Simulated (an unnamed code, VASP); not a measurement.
**One calculation of C, two programs**

POSCAR

```
C
1.0
    2.5098396887      0.0000000000      0.0000000000
   -1.2549198443      2.1735849298      0.0000000000
    0.0000000000      0.0000000000      8.2803246060
C
8
Direct
    0.0597647733      0.0597647733      0.0929334766
    0.0000000000      0.0000000000      0.5929334766
    0.0000000000      0.0000000000      0.4070665234
    0.0000000000      0.0000000000      0.9070665234
    0.3333333333      0.6666666667      0.1554962099
    0.6666666667      0.3333333333      0.6554962099
    0.3333333333      0.6666666667      0.3445037901
    0.6666666667      0.3333333333      0.8445037901
```

INCAR.step1

```
  ALGO = Normal
  EDIFF = 1E-4
  ENCUT = 520
  GGA = PE
  ISMEAR = 0
  LASPH = T
  LCHARG = F
  LREAL = F
  LWAVE = T
  NBANDS = 26
  NELM = 100
  PREC = Accurate
  SIGMA = 0.05
```

The input INCAR.step2:

```
  ALGO = Normal
  EDIFF = 1E-7
  ENCUT = 520
  ISIF = 2
  ISMEAR = 0
  ISTART = 1
  LASPH = T
  LCHARG = F
  LMIXTAU = T
  LREAL = F
  LWAVE = F
  METAGGA = R2SCAN
  NBANDS = 26
  NELM = 100
  PREC = Accurate
  SIGMA = 0.05
```

Contents of KPOINTS:

```
k-points
0
Gamma
  12 12 4
```

Input for the unnamed code:

```yaml
crystal:
  lattice:
    - [2.5098396887, 0.0, 0.0]
    - [-1.2549198443, 2.1735849298, 0.0]
    - [0.0, 0.0, 8.280324606]
  atoms:
    - { symbol: C, position: [0.0597647733, 0.0597647733, 0.0929334766] }
    - { symbol: C, position: [0.0, 0.0, 0.5929334766] }
    - { symbol: C, position: [0.0, 0.0, 0.4070665234] }
    - { symbol: C, position: [0.0, 0.0, 0.9070665234] }
    - { symbol: C, position: [0.3333333333, 0.6666666667, 0.1554962099] }
    - { symbol: C, position: [0.6666666667, 0.3333333333, 0.6554962099] }
    - { symbol: C, position: [0.3333333333, 0.6666666667, 0.3445037901] }
    - { symbol: C, position: [0.6666666667, 0.3333333333, 0.8445037901] }
basis:
  ecutwfc: 500
kpoints:
  mp_grid: { grid: [12, 12, 4] }
hamiltonian:
  xc: r2scan
scf:
  occupations: { method: gaussian, width: 0.05 }
output:
  forces: true
  stress: true
  eigenvalues: true
  write_density: true
  write_potential: true
  elf: true
  volumetric_format: npy
```

Alike in both runs: task single point; functional r2SCAN; k mesh 12 × 12 × 4; occupations gaussian, width 0.05 eV; no spin polarisation.

```csv
,VASP,unnamed code
version,VASP 6.6.1,unnamed code
potentials or method,"VASP PAW PBE potentials, release 64 (C)","scalar-relativistic, plane waves, PAW"
plane-wave cutoff (eV),520,500
valence electrons in the cell,32,32
```

|  | VASP | unnamed code | unnamed code less VASP |
| --- | --- | --- | --- |
| gap on the k mesh at the Fermi level (eV) | 3.41 | 3.43 | +0.019 |
| least direct gap on the mesh (eV) | 3.61 | 3.64 | +0.033 |
| pressure (GPa) | 3.2 | 2.1 | -1.10 |
| traceless stress, the component that is largest in VASP (GPa) | 2.14 | 2.00 | -0.141 |
| rms of the force components (eV/Å) | 1.596 | 1.588 | -0.0077 |

VASP's potentials were made for PBE, not for r2SCAN. Atom by atom the forces differ by 0.009 eV/Å (rms over components). The functional is the same, so the differences come from potentials, cutoffs and numerics.

Cost of the runs:

|  | unnamed code | VASP |
| --- | --- | --- |
| wall time | 35 s | not given |
| run on | 2 threads | 1 core |
| processor | Arm Neoverse V2 | virtual AMD Turin |
| launch command | `dft run input.yaml --threads 2 --pin off --max-ram 5120MiB --backend cpu --events-out ev --progress --plain --runs-dir out` | `mpirun -np 1 vasp_std > vasp.out` |

Each run was timed once on a shared host, so it is rough. A run may also have computed things that aren't shown. The unnamed code was a development build.
